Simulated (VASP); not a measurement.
GaN: single point with PBE

GaN:

```xyz
6
Lattice="2.2742 -2.2742 0.0000 2.2742 0.0000 -2.2742 8.3387 2.6534 2.6534" Properties=species:S:1:pos:R:3 pbc="T T T"
Ga    5.8753    1.3268    3.6010
Ga    3.6010    1.3268    1.3268
Ga    3.6010   -0.9474   -0.9474
N     7.0124    2.4639    2.4639
N     4.7381    0.1897    2.4639
N     2.4639    0.1897    0.1897
```

| Quantity | Value |
| --- | --- |
| Program | VASP 6.6.1 |
| Task | single point |
| Functional | PBE |
| Potentials or basis | VASP PAW PBE potentials, release 64 (Ga_d, N) |
| Cutoff | 520 eV |
| k mesh | 10 × 10 × 4 |
| Occupations | gaussian, width 0.05 eV |
| Spin | no spin polarisation |
| Dipole correction | no |
| Further INCAR settings | ALGO = Normal; EDIFF = 1e-06; NBANDS = 36 |

| Quantity | Value |
| --- | --- |
| Pressure | -1.5 GPa |
| Largest force | 1.295 eV/Å |
| Band gap on the k mesh | 1.11 eV |

Forces on the atoms (eV/Å):
```
Ga   0.154 -0.105 -0.105
Ga   0.160  0.125  0.125
Ga   0.534 -0.660 -0.660
N   -0.616  0.806  0.806
N   -0.197 -0.099 -0.099
N   -0.034 -0.066 -0.066
```

Stress tensor (GPa, compression positive):
```
 0.84  3.16  3.16
 3.16 -2.68 -4.65
 3.16 -4.65 -2.68
```

Levels at points of the mesh, in eV from the valence-band top:
| k point | band 23 | band 24 | band 25 | band 26 | band 27 | band 28 | band 29 | band 30 | band 31 | band 32 |
| --- | --- | --- | --- | --- | --- | --- | --- | --- | --- | --- |
| (0.00, 0.00, 0.00) | -0.80 | -0.67 | -0.40 | -0.12 | 0.00 | 1.11 | 3.95 | 4.01 | 7.52 | 8.25 |
| (0.50, 0.00, 0.00) | -2.88 | -2.52 | -2.09 | -1.53 | -0.95 | 3.25 | 4.24 | 4.41 | 6.55 | 7.67 |
| (0.50, 0.50, 0.00) | -2.80 | -2.13 | -1.70 | -1.52 | -1.49 | 2.46 | 4.89 | 5.31 | 5.84 | 6.95 |
| (0.00, 0.00, 0.50) | -1.06 | -0.75 | -0.53 | -0.29 | -0.27 | 2.70 | 2.96 | 4.17 | 7.72 | 8.72 |
| (0.50, 0.00, 0.50) | -2.74 | -2.61 | -2.28 | -1.55 | -1.40 | 3.28 | 4.13 | 5.16 | 6.54 | 6.71 |
| (0.50, 0.50, 0.50) | -3.24 | -2.53 | -2.32 | -1.12 | -0.65 | 3.56 | 3.98 | 4.79 | 5.52 | 7.09 |

Run time: 7.1 min on 1 thread of Intel Xeon 8259CL, on a shared host, peak memory 0.35 GiB.

Caveat: forces of over 1 eV/Å act on the atoms, so gaps and moduli don't describe the material at rest.
